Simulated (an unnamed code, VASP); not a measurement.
One calculation of InAsS3, two programs

The input INCAR:

```
  PREC = Accurate
  ENCUT = 500
  EDIFF = 1E-6
  ISMEAR = 0
  SIGMA = 0.1
  LREAL = False
  LASPH = True
  NELM = 120
  ALGO = Normal
  ISIF = 2
  LWAVE = False
  LCHARG = True
  GGA = PE
  LELF = True
  LVHAR = True
  NBANDS = 47
  GGA_COMPAT = False
```

The input KPOINTS:

```
Automatic mesh
0
Gamma
  4 4 2
```

POSCAR

```
InAsS3
1.0
    5.4920809422      0.0000000000      0.0000000000
   -1.5888409858      5.4429411097      0.0000000000
   -0.6730646123     -2.8718126950      9.8185212693
In As S
2 2 6
Direct
    0.0671072827      0.2624296235      0.4623089666
    0.2523153563      0.7347583306      0.8913318421
    0.3945640104      0.7915780553      0.2810189551
    0.5239406950      0.3068792296      0.7575482657
    0.4480645794      0.4755501616      0.3673294791
    0.6386357292      0.0600274647      0.8766340377
    0.8103484928      0.9484532912      0.2524410715
    0.9131533888      0.5023445971      0.6834344168
    0.2318593901      0.5144498186      0.0637195218
    0.3098024754      0.0188423276      0.5693377436
```

Input for the unnamed code:

```yaml
crystal:
  lattice:
    - [5.4920809422, 0.0, 0.0]
    - [-1.5888409858, 5.4429411097, 0.0]
    - [-0.6730646123, -2.871812695, 9.8185212693]
  atoms:
    - { symbol: In, position: [0.0671072827, 0.2624296235, 0.4623089666] }
    - { symbol: In, position: [0.2523153563, 0.7347583306, 0.8913318421] }
    - { symbol: As, position: [0.3945640104, 0.7915780553, 0.2810189551] }
    - { symbol: As, position: [0.523940695, 0.3068792296, 0.7575482657] }
    - { symbol: S, position: [0.4480645794, 0.4755501616, 0.3673294791] }
    - { symbol: S, position: [0.6386357292, 0.0600274647, 0.8766340377] }
    - { symbol: S, position: [0.8103484928, 0.9484532912, 0.2524410715] }
    - { symbol: S, position: [0.9131533888, 0.5023445971, 0.6834344168] }
    - { symbol: S, position: [0.2318593901, 0.5144498186, 0.0637195218] }
    - { symbol: S, position: [0.3098024754, 0.0188423276, 0.5693377436] }
basis:
  ecutwfc: 420
kpoints:
  mp_grid: { grid: [4, 4, 2] }
hamiltonian:
  xc: pbe
scf:
  occupations: { method: gaussian, width: 0.1 }
  lower_state_search: "off"
output:
  forces: true
  stress: true
  eigenvalues: true
```

Change from the starting cell: the structure that the rattled cell fell into.

Alike in both runs: task single point; functional PBE; k mesh 4 × 4 × 2; occupations gaussian, width 0.1 eV; no spin polarisation.

|  | VASP | unnamed code |
| --- | --- | --- |
| version | VASP 6.6.1 | unnamed code |
| potentials or method | VASP PAW PBE potentials, release 64 (In_d, As, S) | scalar-relativistic, plane waves, PAW |
| plane-wave cutoff (eV) | 500 | 420 |
| valence electrons in the cell | 72 | 92 |

VASP gave:

| Item | Value |
| --- | --- |
| gap on the k mesh at the Fermi level (eV) | 0.84 |
| least direct gap on the mesh (eV) | 1.11 |
| pressure (GPa) | 0.2 |
| traceless stress, the component that is largest in VASP (GPa) | -0.55 |
| rms of the force components (eV/Å) | 0.082 |

Task: Estimate the unnamed code's values.

Result: gap on the k mesh at the Fermi level (eV): 0.85; least direct gap on the mesh (eV): 1.10; pressure (GPa): 0.2; traceless stress, the component that is largest in VASP (GPa): -0.54; rms of the force components (eV/Å): 0.079.

Atom by atom the forces differ by 0.011 eV/Å (rms over components). With one functional, cell and mesh, what is left measures potentials, basis and numerics. VASP's potentials hold 72 valence electrons a cell and the unnamed code's 92, so a difference there can come from the potentials and not from the codes.

Time and hardware:

|  | unnamed code | VASP |
| --- | --- | --- |
| wall time | 33 s | not given |
| run on | 1 thread | 1 core |
| processor | Intel Xeon at 2.7 GHz | virtual AMD Turin |
| launch command | `dft run input.yaml --threads 1 --pin off --max-ram 2560MiB --backend cpu --events-out ev --progress --plain --runs-dir out` | `mpirun -np 1 vasp_std > vasp.out` |

Each time is that of a single run on a host shared with other jobs, which can slow it. A time includes anything else that the run computed. The unnamed code was a development build.
